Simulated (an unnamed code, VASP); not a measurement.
**Two plane-wave programs on Mg2SO**

```xyz
4
Lattice="3.6272 0.0000 0.0000 -1.8136 3.1412 0.0000 0.0000 0.0000 5.9230" Properties=species:S:1:pos:R:3 pbc="T T T"
O     1.8136    1.0471   -0.0008
S     0.0000    2.0941    2.9415
Mg    1.8136    1.0471    3.9694
Mg    0.0000    2.0941    0.4937
```

Alike in both runs: task single point; functional PBE; k mesh 6 × 6 × 4; no spin polarisation.

|  | VASP | unnamed code |
| --- | --- | --- |
| version | VASP 6.6.1 | unnamed code |
| potentials or method | VASP PAW PBE potentials, release 64 (O, S, Mg) | plane waves, PAW |
| plane-wave cutoff (eV) | 600 | 420 |
| occupations | gaussian, width 0.01 eV | fixed |
| valence electrons in the cell | 16 | 32 |

```tsv
	VASP	unnamed code	unnamed code less VASP
gap on the k mesh at the Fermi level (eV)	1.58	1.59	+0.012
```

VASP's potentials hold 16 valence electrons a cell and the unnamed code's 32, so a difference there can come from the potentials and not from the codes.

Run times:

- unnamed code: 27 s of wall time on 4 threads of an Arm Neoverse V1, started by `dft run input.yaml --threads 4 --pin off --max-ram 3686MiB --backend cpu --events-out ev --progress --plain --runs-dir out`.

Each time is that of a single run on a host shared with other jobs, which can slow it. A run may also have computed things that aren't shown. The unnamed code was a development build. These times show the scale of the cost.
